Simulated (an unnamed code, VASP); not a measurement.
**Si3C: VASP beside the unnamed code**

```
CELL_PARAMETERS angstrom
2.74344 0.00000 0.00000
0.00000 2.74344 0.00000
0.00000 0.00000 7.75961
ATOMIC_POSITIONS crystal
Si 0.00000 0.00000 0.75000
Si 0.50000 0.50000 0.50000
Si 0.00000 0.00000 0.25000
C 0.50000 0.50000 0.00000
```

Alike in both runs: task relaxation of cell and atoms; functional PBE; k mesh 6 × 6 × 2; occupations gaussian, width 0.1 eV; no spin polarisation.

|  | VASP | unnamed code |
| --- | --- | --- |
| version | VASP 6.6.1 | unnamed code |
| potentials or method | VASP PAW PBE potentials, release 64 (Si, C), cutoff 600 eV | scalar-relativistic, plane waves, PAW |
| valence electrons in the cell | 16 | 16 |

```csv
,VASP,unnamed code,unnamed code less VASP
"gap on the k mesh at the Fermi level, each at its own relaxed structure (eV)",none,none,-
relaxed volume (Å³/atom),11.69,12.45,+0.760
relaxed cell length with the largest relative difference (Å),5.803,7.082,+1.2792
```

A gap of «none» marks a metal or a gap that the smearing closes. One of these differences is far larger than is usual between the two programs; its cause wasn't traced.

The k mesh is coarse, so the values compare programs but aren't converged. Noted on VASP's run: the volume moved by over 15 %; too few bands were computed for a metal, which touches its energy and stress.

How long it took:

|  | VASP | unnamed code |
| --- | --- | --- |
| wall time | not given | 21 s |
| run on | 1 core | 1 thread |
| processor | AMD EPYC 7R13 (Zen 3) | Intel Xeon at 2.7 GHz |
| launch command | `mpirun -np 1 vasp_std > vasp.out` | `dft run input.yaml --threads 1 --pin off --max-ram 2560MiB --backend cpu --events-out ev --progress --plain --runs-dir out` |

Each run was timed once on a shared host, so it is rough. The unnamed code's time covers its whole relaxation, of 11 steps. The unnamed code was a development build.
